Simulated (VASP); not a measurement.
**InGa2P3: relaxation of cell and atoms with PBE**

Crystal: InGa2P3.

```xyz
12
Lattice="-0.0366 -4.0342 0.0025 7.9505 0.0731 0.0043 -1.9648 1.9934 8.2604" Properties=species:S:1:pos:R:3 pbc="T T T"
In    0.0150    0.0248    0.0281
In    4.0422   -0.0339    0.0092
Ga    1.9944   -2.0138    2.8320
Ga    5.8509   -1.9606    2.8957
Ga    0.0421   -0.0497    5.4424
Ga    3.9555    0.1370    5.4521
P    -0.0727   -1.9606    6.7971
P     3.9443   -1.9439    6.6892
P     1.9838   -0.0484    4.0785
P     5.9327    0.0623    4.1183
P    -0.0294   -2.0436    1.4308
P     4.0565   -2.0069    1.5648
```

```yaml
Program: VASP 6.6.1
Task: relaxation of cell and atoms
Functional: PBE
Potentials_or_basis: VASP PAW PBE potentials, release 64 (In_d, Ga_d, P)
Cutoff: 600 eV
k_mesh: 4 × 2 × 4
Occupations: gaussian, width 0.1 eV
Spin: no spin polarisation
Dipole_correction: no
Further_INCAR_settings: ALGO = Normal; EDIFF = 1e-06; IBRION = 2; EDIFFG = -0.025; NSW = 80; ISIF = 3
```

```json
{
  "Relaxed volume": "22.66 Å³/atom",
  "Relaxed cell": "a = 4.009 Å, b = 8.017 Å, c = 8.923 Å, α = 102.98°, β = 102.97°, γ = 90.01°",
  "Space group after relaxing (to 0.1 Å)": "I-4m2 (No. 119)",
  "Energy gained by relaxing": "44.6 meV/atom",
  "Ionic steps": "16",
  "Pressure after relaxing": "0.0 GPa",
  "Largest force after relaxing": "0.021 eV/Å",
  "Band gap on the k mesh": "0.98 eV"
}
```

Forces on the atoms (eV/Å):
```
In  -0.005 -0.007  0.002
In   0.000  0.011 -0.013
Ga   0.014 -0.004 -0.015
Ga  -0.014 -0.001  0.006
Ga   0.001 -0.002 -0.015
Ga  -0.002 -0.015 -0.001
P   -0.004  0.011  0.008
P    0.006 -0.004  0.007
P    0.007  0.000  0.004
P   -0.006 -0.003  0.005
P   -0.002  0.003  0.021
P    0.005  0.012 -0.008
```

Step by step:
| step | energy change (eV) | largest force (eV/Å) | pressure (GPa) | volume (Å³) |
| --- | --- | --- | --- | --- |
| 1 | 0.0000 | 1.6728 | 2.51 | 264.99 |
| 2 | -0.4356 | 0.4340 | -1.55 | 278.49 |
| 3 | -0.4359 | 0.4520 | -1.48 | 278.13 |
| 4 | -0.5107 | 0.1586 | 0.06 | 271.62 |
| 5 | -0.5110 | 0.1668 | 0.18 | 271.18 |
| 6 | -0.5202 | 0.1090 | 0.06 | 271.63 |
| 7 | -0.5231 | 0.1040 | -0.05 | 272.04 |
| 8 | -0.5267 | 0.0795 | -0.01 | 271.91 |
| 9 | -0.5273 | 0.1014 | 0.02 | 271.84 |
| 10 | -0.5305 | 0.0846 | 0.00 | 271.87 |
| 11 | -0.5318 | 0.0760 | 0.00 | 271.91 |
| 12 | -0.5319 | 0.0876 | -0.01 | 271.92 |
| 13 | -0.5343 | 0.0542 | 0.00 | 271.91 |
| 14 | -0.5347 | 0.0509 | 0.00 | 271.90 |
| 15 | -0.5348 | 0.0506 | 0.01 | 271.90 |
| 16 | -0.5352 | 0.0210 | -0.03 | 271.97 |

Final structure:
```yaml
crystal:
  lattice:
    - [-0.00041, -4.00941, 0.00057]
    - [8.01719, 0.00111, -0.00041]
    - [-2.00423, 2.00330, 8.46075]
  atoms:
    - { symbol: In, position: [0.99841, 0.99972, 0.99913] }
    - { symbol: In, position: [0.00357, 0.50046, 0.00094] }
    - { symbol: Ga, position: [0.67055, 0.33471, 0.34209] }
    - { symbol: Ga, position: [0.67079, 0.83618, 0.34185] }
    - { symbol: Ga, position: [0.33043, 0.16475, 0.65862] }
    - { symbol: Ga, position: [0.32634, 0.66433, 0.65766] }
    - { symbol: P, position: [0.90869, 0.20426, 0.81474] }
    - { symbol: P, position: [0.90491, 0.70303, 0.81415] }
    - { symbol: P, position: [0.24941, 0.37452, 0.49993] }
    - { symbol: P, position: [0.24979, 0.87544, 0.50001] }
    - { symbol: P, position: [0.59122, 0.04611, 0.18453] }
    - { symbol: P, position: [0.59589, 0.54649, 0.18634] }
```

Levels at points of the mesh, in eV from the valence-band top:
```tsv
k point	band 51	band 52	band 53	band 54	band 55	band 56	band 57	band 58
(0.00, 0.00, 0.00)	-0.68	-0.08	0.00	0.00	0.98	1.36	1.68	1.78
(0.50, 0.00, 0.00)	-1.37	-1.34	-1.01	-0.67	1.36	1.74	1.98	2.38
(0.00, 0.50, 0.00)	-1.03	-1.02	-0.28	-0.28	2.09	2.10	2.26	2.27
(0.50, 0.50, 0.00)	-1.82	-1.82	-1.70	-1.70	2.35	2.36	2.75	2.76
(0.00, 0.00, 0.50)	-1.01	-0.68	-0.68	-0.67	1.36	1.58	1.71	2.38
(0.50, 0.00, 0.50)	-1.37	-1.34	-1.01	-0.67	1.37	1.73	1.97	2.38
(0.00, 0.50, 0.50)	-0.59	-0.59	-0.52	-0.52	1.70	1.70	1.97	1.99
(0.50, 0.50, 0.50)	-1.82	-1.81	-1.71	-1.70	2.35	2.35	2.75	2.76
```

Wall time 93 min on 1 thread of Oxide Virtual Turin-like Processor (shared host), peak memory 0.59 GiB.

Caveat: spin-orbit coupling is left out, which moves the levels of the heavy elements. A k mesh can miss the band edges.
